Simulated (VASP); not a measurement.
Here is a VASP 6.6.1 calculation.

File INCAR:

```
  PREC = Accurate
  ENCUT = 500
  EDIFF = 1E-6
  ISMEAR = 0
  SIGMA = 0.1
  LREAL = F
  LASPH = T
  NELM = 200
  ALGO = Normal
  ISIF = 2
  LWAVE = F
  LCHARG = F
  GGA = PE
  NBANDS = 43
  GGA_COMPAT = F
  LMAXMIX = 6
```

File KPOINTS:

```
regular mesh
0
Gamma
  6 6 6
```

POSCAR

```
Er3Se
1.0
    5.9563395885      0.0000000000      0.0000000000
    0.0000000000      5.9563395885      0.0000000000
    0.0000000000      0.0000000000      5.9563395885
Er Se
6 2
Direct
    0.2500000000      0.0000000000      0.5000000000
    0.5000000000      0.7500000000      0.0000000000
    0.7500000000      0.0000000000      0.5000000000
    0.5000000000      0.2500000000      0.0000000000
    0.0000000000      0.5000000000      0.7500000000
    0.0000000000      0.5000000000      0.2500000000
    0.0000000000      0.0000000000      0.0000000000
    0.5000000000      0.5000000000      0.5000000000
```

Potentials or basis: VASP PAW PBE potentials, release 64 (Er_3, Se), 4f in core.

Run with:

```sh
$ cat potpaw_PBE.64/Er_3/POTCAR potpaw_PBE.64/Se/POTCAR > POTCAR
$ mpirun -np 1 vasp_std > vasp.out
```

**Question.** What does it give for the band gap on the k mesh?

**Answer.** Zero (bands 33 and 34 overlap by 1.24 eV).

**Question.** What does it give for the pressure?

**Answer.** 0.7 GPa.

Caveat: spin-orbit coupling is left out, which moves the levels of the heavy elements; the 4f electrons are frozen in the core, so they carry no moment and show no levels; the run has no spin polarisation. Spin polarisation is off, so any magnetic state and its effect on volume and gap are missing.

The PBE single point behind this (8 atoms in its input) took 4.5 min of wall time on one MPI rank of Intel Xeon Platinum 8375C (Ice Lake). The host was shared, so the time is rough.
